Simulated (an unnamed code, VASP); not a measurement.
**Two plane-wave programs on La**

Contents of INCAR:

```
SYSTEM = La
ALGO = Fast ; EDIFF = 1E-6
ENCUT = 520 ; GGA = PS
ISIF = 2 ; ISMEAR = 0
LASPH = .TRUE. ; LCHARG = .FALSE.
LREAL = .FALSE. ; LWAVE = .FALSE.
NBANDS = 30 ; NELM = 100
PREC = Accurate ; SIGMA = 0.15
```

KPOINTS

```
k-points
0
G
  12 12 4
  0 0 0
```

Contents of POSCAR:

```
La
1.0
    3.6979000000      0.0000000000      0.0000000000
   -1.8489500000      3.2024753407      0.0000000000
    0.0000000000      0.0000000000     12.5540000000
La
4
Direct
    0.0000000000      0.0000000000      0.0000000000
    0.0000000000      0.0000000000      0.5000000000
    0.3333333333      0.6666666667      0.2500000000
    0.6666666667      0.3333333333      0.7500000000
```

Input for the unnamed code:

```yaml
crystal:
  lattice:
    - [3.6979, 0.0, 0.0]
    - [-1.84895, 3.2024753407, 0.0]
    - [0.0, 0.0, 12.554]
  atoms:
    - { symbol: La, position: [0.0, 0.0, 0.0] }
    - { symbol: La, position: [0.0, 0.0, 0.5] }
    - { symbol: La, position: [0.3333333333, 0.6666666667, 0.25] }
    - { symbol: La, position: [0.6666666667, 0.3333333333, 0.75] }
basis:
  ecutwfc: 420
kpoints:
  mp_grid: { grid: [12, 12, 4] }
hamiltonian:
  xc: pbesol
scf:
  occupations: { method: gaussian, width: 0.15 }
output:
  forces: true
  stress: true
  eigenvalues: true
```

Alike in both runs: task single point; functional PBEsol; k mesh 12 × 12 × 4; occupations gaussian, width 0.15 eV; no spin polarisation.

|  | VASP | unnamed code |
| --- | --- | --- |
| version | VASP 6.6.1 | unnamed code |
| potentials or method | VASP PAW PBE potentials, release 64 (La) | scalar-relativistic, plane waves, PAW |
| plane-wave cutoff (eV) | 520 | 420 |
| valence electrons in the cell | 44 | 44 |

```csv
,VASP,unnamed code,unnamed code less VASP
gap on the k mesh at the Fermi level (eV),none,none,-
pressure (GPa),-2.0,-2.1,-0.05
"traceless stress, the component that is largest in VASP (GPa)",-1.60,-1.60,+0.004
```

VASP's potentials were made for PBE, not for PBEsol. A gap of «none» marks a metal or a gap that the smearing closes. With one functional, cell and mesh, what is left measures potentials, basis and numerics.

Neither program's run includes spin-orbit coupling.

How long it took:

- unnamed code: 4.5 s of wall time on 4 threads of an Intel Xeon at 2.7 GHz, started by `dft run input.yaml --threads 4 --pin off --max-ram 10240MiB --backend cpu --events-out ev --progress --plain --runs-dir out`.

Each time is that of a single run on a shared host, so it is rough. A run may also have computed things that aren't shown. The unnamed code was a development build.
